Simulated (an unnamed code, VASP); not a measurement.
# Two plane-wave programs on NaBe16

```
CELL_PARAMETERS angstrom
-2.29000 -3.96640 0.00000
3.43500 -1.98320 0.00000
0.00000 0.00000 7.17686
ATOMIC_POSITIONS crystal
Be 0.63567 0.27272 0.98293
Be 0.31168 0.32838 0.21185
Be 0.61047 0.62552 0.38072
Be 0.59923 0.41419 0.68040
Be 0.48036 0.78359 0.09396
Be 0.17190 0.85372 0.29421
Be 0.67598 0.91113 0.62653
Be 0.36697 0.02236 0.81576
Be 0.22153 0.50511 0.93164
Be 0.89528 0.54888 0.15052
Be 0.42437 0.14991 0.46343
Be 0.95031 0.19796 0.77525
Be 0.06547 0.02913 0.03108
Be 0.74118 0.06721 0.24187
Be 0.92780 0.21379 0.46817
Be 0.77919 0.72971 0.87666
Na 0.14431 0.66710 0.59726
```

Alike in both runs: functional PBE; dispersion D3(BJ); k mesh 5 × 6 × 4; occupations gaussian, width 0.15 eV; no spin polarisation.

The unnamed code relaxed the structure, and its values are those at the end. VASP's run is a single point on that final structure, the one shown.

```csv
,VASP,unnamed code
version,VASP 6.6.1,unnamed code
potentials or method,"VASP PAW PBE potentials, release 64 (Be, Na_pv), cutoff 520 eV","scalar-relativistic, plane waves, PAW"
valence electrons in the cell,39,41
```

```tsv
	VASP	unnamed code	unnamed code less VASP
rms of the force components (eV/Å)	0.013	0.011	-0.0014
```

VASP's potentials hold 39 valence electrons a cell and the unnamed code's 41, so a difference there can come from the potentials and not from the codes.

Time and hardware:

- unnamed code: 213 s of wall time on 2 threads of an Arm Neoverse V1, started by `dft run input.yaml --threads 2 --pin off --max-ram 5120MiB --backend cpu --events-out ev --progress --plain --runs-dir out`.

Each time is that of a single run on a host shared with other jobs, which can slow it. The unnamed code's time covers its whole relaxation, of 21 steps. The unnamed code was a development build. These times show the scale of the cost.
